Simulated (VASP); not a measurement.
Ge: single point with PBE

System: Ge, a sheet with vacuum.

```
CELL_PARAMETERS angstrom
4.03000 0.00000 0.00000
-2.01500 3.49008 0.00000
0.00000 0.00000 14.68000
ATOMIC_POSITIONS crystal
Ge 0.33333 0.66667 0.47684
Ge 0.66667 0.33333 0.52316
```

```json
{
 "Program": "VASP 6.6.1",
 "Task": "single point",
 "Functional": "PBE",
 "Potentials or basis": "VASP PAW PBE potentials, release 64 (Ge_d)",
 "Cutoff": "410 eV",
 "k mesh": "12 × 12 × 1",
 "Occupations": "gaussian, width 0.03 eV",
 "Spin": "no spin polarisation"
}
```

```yaml
Largest_force: 0.012 eV/Å
Band_gap_on_the_k_mesh: zero (filled and empty bands touch)
```

Forces in eV/Å, atoms in the order of the input:
```
Ge   0.000  0.000 -0.012
Ge   0.000  0.000  0.012
```

Levels at points of the mesh, in eV from the Fermi level:
| k point | band 10 | band 11 | band 12 | band 13 | band 14 | band 15 | band 16 | band 17 | band 18 | band 19 |
| --- | --- | --- | --- | --- | --- | --- | --- | --- | --- | --- |
| (0.00, 0.00, 0.00) | -24.24 | -11.30 | -3.52 | -0.47 | -0.47 | 0.53 | 2.31 | 3.89 | 3.89 | 4.43 |
| (0.50, 0.00, 0.00) | -24.18 | -9.26 | -7.41 | -2.01 | -1.16 | 0.69 | 1.64 | 5.46 | 6.33 | 6.96 |

Wall time 100 s on 1 thread of Intel Xeon 8481C, with other jobs on the host, peak memory 0.26 GiB.
